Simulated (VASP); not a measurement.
ZrO2:

```
Zr O
1.0
     5.28340    0.00000    0.00000
     0.00000    5.07467    0.00000
     0.00000    0.00000    5.10111
Zr O
4 8
Direct
  0.03027 0.73354 0.74906
  0.53027 0.26646 0.74906
  0.96973 0.26646 0.24906
  0.46973 0.73354 0.24906
  0.22988 0.46330 0.50084
  0.36503 0.93264 0.60611
  0.86503 0.06736 0.60611
  0.72988 0.53670 0.50084
  0.13497 0.93264 0.10611
  0.77012 0.53670 0.00084
  0.63497 0.06736 0.10611
  0.27012 0.46330 0.00084
```

- Program: VASP 6.6.1
- Task: relaxation of cell and atoms
- Functional: PBE
- Potentials or basis: VASP PAW PBE potentials, release 64 (Zr_sv, O)
- Cutoff: 600 eV
- k mesh: 4 × 6 × 6
- Occupations: gaussian, width 0.02 eV
- Spin: no spin polarisation

At the start: pressure 3.7 GPa; volume 11.40 Å³/atom.

Q: How do energy, volume and symmetry change on relaxing?

A: Over 22 steps the energy falls by 2.2 meV/atom and the volume is 11.60 Å³/atom (+1.8 %); space group Pca2_1 (No. 29, to 0.1 Å) before and after.

The path:
| step | energy change (eV) | largest force (eV/Å) | pressure (GPa) | volume (Å³) |
| --- | --- | --- | --- | --- |
| 1 | 0.0000 | 0.0419 | 3.67 | 136.77 |
| 2 | 0.0235 | 0.1205 | -4.84 | 141.99 |
| 3 | -0.0242 | 0.0545 | -0.03 | 138.91 |
| 4 | -0.0242 | 0.0538 | 0.04 | 138.87 |
| 5 | -0.0249 | 0.0446 | 0.05 | 138.91 |
| 6 | -0.0249 | 0.0568 | 0.06 | 138.92 |
| 7 | -0.0255 | 0.0353 | -0.02 | 139.00 |
| 8 | -0.0257 | 0.0391 | -0.14 | 139.11 |
| 9 | -0.0257 | 0.0317 | -0.12 | 139.09 |
| 10 | -0.0260 | 0.0250 | 0.08 | 139.00 |
| 11 | -0.0260 | 0.0227 | 0.17 | 138.96 |
| 12 | -0.0262 | 0.0112 | 0.02 | 139.07 |
| 13 | -0.0262 | 0.0133 | -0.02 | 139.10 |
| 14 | -0.0262 | 0.0100 | -0.01 | 139.11 |
| 15 | -0.0263 | 0.0122 | -0.01 | 139.12 |
| 16 | -0.0263 | 0.0106 | 0.02 | 139.11 |
| 17 | -0.0263 | 0.0174 | 0.05 | 139.10 |
| 18 | -0.0264 | 0.0144 | 0.03 | 139.12 |
| 19 | -0.0264 | 0.0098 | -0.05 | 139.18 |
| 20 | -0.0265 | 0.0082 | -0.02 | 139.16 |
| 21 | -0.0265 | 0.0105 | 0.06 | 139.13 |
| 22 | -0.0265 | 0.0016 | 0.01 | 139.17 |

Final structure:
```yaml
crystal:
  lattice:
    - [5.32158, 0.00000, 0.00000]
    - [0.00000, 5.10021, 0.00000]
    - [0.00000, 0.00000, 5.12757]
  atoms:
    - { symbol: Zr, position: [0.03051, 0.73413, 0.74962] }
    - { symbol: Zr, position: [0.53051, 0.26587, 0.74962] }
    - { symbol: Zr, position: [0.96949, 0.26587, 0.24962] }
    - { symbol: Zr, position: [0.46949, 0.73413, 0.24962] }
    - { symbol: O, position: [0.22665, 0.46501, 0.50147] }
    - { symbol: O, position: [0.36459, 0.93439, 0.60491] }
    - { symbol: O, position: [0.86459, 0.06561, 0.60491] }
    - { symbol: O, position: [0.72665, 0.53499, 0.50147] }
    - { symbol: O, position: [0.13541, 0.93439, 0.10491] }
    - { symbol: O, position: [0.77335, 0.53499, 0.00147] }
    - { symbol: O, position: [0.63541, 0.06561, 0.10491] }
    - { symbol: O, position: [0.27335, 0.46501, 0.00147] }
```

The PBE cell relaxation behind this (12 atoms in its input) took 78 min (wall time) on one MPI rank of Intel Xeon Platinum 8559C (Emerald Rapids). Command: `mpirun -np 1 vasp_std > vasp.out`. The host was shared with other jobs.
